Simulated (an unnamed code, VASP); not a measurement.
# One calculation of Re, two programs

```
Re
1.0
     0.01728    1.97500    1.97500
     1.97500    0.01728    1.97500
     1.99228    1.99228    0.00000
Re
1
Direct
  0.00000 0.00000 0.00000
```

Change from the starting cell: strain +0.0175 x Voigt [0, 0, 0, 0, 0, 1], atoms carried along.

Alike in both runs: task single point; functional r2SCAN; k mesh 20 × 20 × 20; occupations gaussian, width 0.15 eV; no spin polarisation.

```csv
,VASP,unnamed code
version,VASP 6.6.1,unnamed code
potentials or method,"VASP PAW PBE potentials, release 64 (Re)","scalar-relativistic, plane waves, PAW"
plane-wave cutoff (eV),550,500
valence electrons in the cell,7,15
```

VASP gave:

```
gap on the k mesh at the Fermi level (eV)                     : none
pressure (GPa)                                                : -15.5
traceless stress, the component that is largest in VASP (GPa) : -3.66
```

Problem. Estimate the unnamed code's values.

Solution. gap on the k mesh at the Fermi level (eV): none; pressure (GPa): -15.3; traceless stress, the component that is largest in VASP (GPa): -3.70.

VASP's potentials were made for PBE, not for r2SCAN. A gap of «none» marks a metal or a gap that the smearing closes. VASP's potentials hold 7 valence electrons a cell and the unnamed code's 15, so a difference there can come from the potentials and not from the codes.

Spin-orbit coupling is off throughout.

Cost of the runs:

- unnamed code: 21 s of wall time on 1 thread of a virtual AMD Turin (Zen 5), started by `dft run input.yaml --threads 1 --pin off --max-ram 2560MiB --backend cpu --events-out ev --progress --plain --runs-dir out`.

Each run was timed once on a shared host, so it is rough. A time includes anything else that the run computed. The unnamed code was a development build. These times show the scale of the cost.
